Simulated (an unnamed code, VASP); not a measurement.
One calculation of TlPtN, two programs

```
Tl Pt N
1.0
     4.15499    0.00000    0.00000
     0.00000    4.15499    0.00000
     0.00000    0.00000    7.72002
Tl Pt N
2 2 2
Cartesian
  0.0000 0.0000 6.1462
  0.0000 0.0000 1.5738
  2.0775 2.0775 1.2893
  2.0775 2.0775 6.4307
  2.0775 2.0775 3.2902
  2.0775 2.0775 4.4298
```

Alike in both runs: functional PBE; k mesh 8 × 8 × 4; occupations gaussian, width 0.1 eV; no spin polarisation.

The unnamed code relaxed the structure, and its values are those at the end. VASP's run is a single point on that final structure, the one shown.

|  | VASP | unnamed code |
| --- | --- | --- |
| version | VASP 6.6.1 | unnamed code |
| potentials or method | VASP PAW PBE potentials, release 64 (Tl_d, Pt_sv_GW, N) | scalar-relativistic, plane waves, PAW |
| plane-wave cutoff (eV) | 700 | 420 |
| valence electrons in the cell | 72 | 72 |

|  | VASP | unnamed code | unnamed code less VASP |
| --- | --- | --- | --- |
| gap on the k mesh at the Fermi level (eV) | none | none | - |
| pressure (GPa) | 0.3 | 0.0 | -0.27 |
| rms of the force components (eV/Å) | 0.302 | 0.000 | -0.3016 |

A gap of «none» marks a metal or a gap that the smearing closes. One of these differences is far larger than is usual between the two programs; its cause wasn't traced. With one functional, cell and mesh, what is left measures potentials, basis and numerics.

Neither program's run includes spin-orbit coupling. Noted on VASP's run: the standard files for N, O and F lose accuracy on very short bonds.

How long it took:

|  | unnamed code | VASP |
| --- | --- | --- |
| wall time | 33 s | not given |
| run on | 3 threads | 1 core |
| processor | Arm Neoverse V1 | Intel Xeon 6975P-C (Granite Rapids) |
| launch command | `dft run input.yaml --threads 3 --pin off --max-ram 7680MiB --backend cpu --events-out ev --progress --plain --runs-dir out` | `mpirun -np 1 vasp_std > vasp.out` |

Each time is that of a single run on a host shared with other jobs, which can slow it. The unnamed code's time covers its whole relaxation, of 5 steps. The unnamed code was a development build.
